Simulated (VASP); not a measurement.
NaAl2O3, 12 atoms in the cell. It takes space group Cm (No. 8, monoclinic). The conventional cell has a = 5.400 Å, b = 9.352 Å, c = 3.632 Å, α = 90.00°, β = 90.63°, γ = 90.00°. Na (site symmetry m) has 6 O at 2.62 to 2.67 Å and 12 Al at 3.59 to 3.62 Å and 2 Na at 3.63 Å within 3.7 Å. Within 2.3 Å of Al (site symmetry 1) lie 3 O at 1.74 Å. Within 2.3 Å of Al (site symmetry 1) lie 3 O at 1.74 Å. O (site symmetry 1) has 2 Al at 1.74 Å within 2.3 Å. Within 2.3 Å of O (site symmetry 1) lie 2 Al at 1.74 Å. O (site symmetry m) has 2 Al at 1.74 Å within 2.3 Å. 

- Program: VASP 6.6.1
- Task: single point
- Functional: PBE
- Potentials or basis: VASP PAW PBE potentials, release 64 (Na_pv, Al, O)
- Cutoff: 600 eV
- k mesh: 6 × 4 × 4
- Occupations: gaussian, width 0.2 eV
- Spin: no spin polarisation
- Dipole correction: no
- Further INCAR settings: ALGO = Normal; EDIFF = 1e-06; NBANDS = 43

Potentials or basis: VASP PAW PBE potentials, release 64 (Na_pv, Al, O).

Command:

```bash
$ cat potpaw_PBE.64/Na_pv/POTCAR potpaw_PBE.64/Al/POTCAR potpaw_PBE.64/O/POTCAR > POTCAR
$ mpirun -np 1 vasp_std > vasp.out
```

Hardware: 1 thread of Oxide Virtual Turin-like Processor, on a shared host.

Q: How long does it take, and how much memory?

A: It took 9.6 min on 1 thread of Oxide Virtual Turin-like Processor, on a shared host, peak memory 0.54 GiB. Counts: scf iterations 14, k points 52.
